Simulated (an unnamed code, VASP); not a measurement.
# Bi2Se3 in VASP and in the unnamed code

The input INCAR:

```
PREC = Accurate
ENCUT = 520
EDIFF = 1E-7
ISMEAR = 0
SIGMA = 0.01
LREAL = False
LASPH = True
NELM = 100
ALGO = Normal
ISIF = 2
LWAVE = False
LCHARG = False
GGA = PE
IVDW = 12
NBANDS = 32
```

Contents of KPOINTS:

```
regular mesh
0
Gamma
  5 5 5
```

The input POSCAR:

```
Bi2Se3
1.0
    2.0540916139      1.1859303436      9.4651166524
   -2.0540916139      1.1859303436      9.4651166524
    0.0000000000     -2.3718606972      9.4651166524
Bi Se
2 3
Direct
    0.4008000000      0.4008000000      0.4008000000
    0.5992000000      0.5992000000      0.5992000000
    0.0000000000      0.0000000000      0.0000000000
    0.2117000000      0.2117000000      0.2117000000
    0.7883000000      0.7883000000      0.7883000000
```

Input for the unnamed code:

```yaml
crystal:
  lattice:
    - [2.0540916139366123, 1.185930343642217, 9.465116652369124]
    - [-2.0540916139366123, 1.185930343642217, 9.465116652369124]
    - [0.0, -2.371860697200397, 9.465116652369124]
  atoms:
    - { symbol: Bi, position: [0.4008, 0.4008, 0.4008] }
    - { symbol: Bi, position: [0.5992, 0.5992, 0.5992] }
    - { symbol: Se, position: [0.0, 0.0, 0.0] }
    - { symbol: Se, position: [0.2117, 0.2117, 0.2117] }
    - { symbol: Se, position: [0.7883, 0.7883, 0.7883] }
kpoints:
  mp_grid:
    grid: [5, 5, 5]
hamiltonian:
  xc: pbe
  dispersion: d3bj
  pseudopotentials:
    kind: nc
scf:
  convergence:
    dr2_threshold: 1.0e-06
  occupations:
    method: fixed
  eigensolver:
    kind: auto
    full_accuracy: true
output:
  stress: true
```

Alike in both runs: task single point; functional PBE; dispersion D3(BJ); k mesh 5 × 5 × 5; no spin polarisation.

|  | VASP | unnamed code |
| --- | --- | --- |
| version | VASP 6.6.1 | unnamed code |
| potentials or method | VASP PAW PBE potentials, release 64 (Bi_d, Se), cutoff 520 eV | plane waves |
| occupations | gaussian, width 0.01 eV | fixed |
| valence electrons in the cell | 48 | 78 |

|  | VASP | unnamed code | unnamed code less VASP |
| --- | --- | --- | --- |
| pressure (GPa) | 1.8 | 1.8 | -0.01 |
| traceless stress, the component that is largest in VASP (GPa) | -0.03 | -0.06 | -0.025 |

VASP's potentials hold 48 valence electrons a cell and the unnamed code's 78, so a difference there can come from the potentials and not from the codes. The unnamed code's warnings: stress scf threshold loose.

Neither program's run includes spin-orbit coupling.
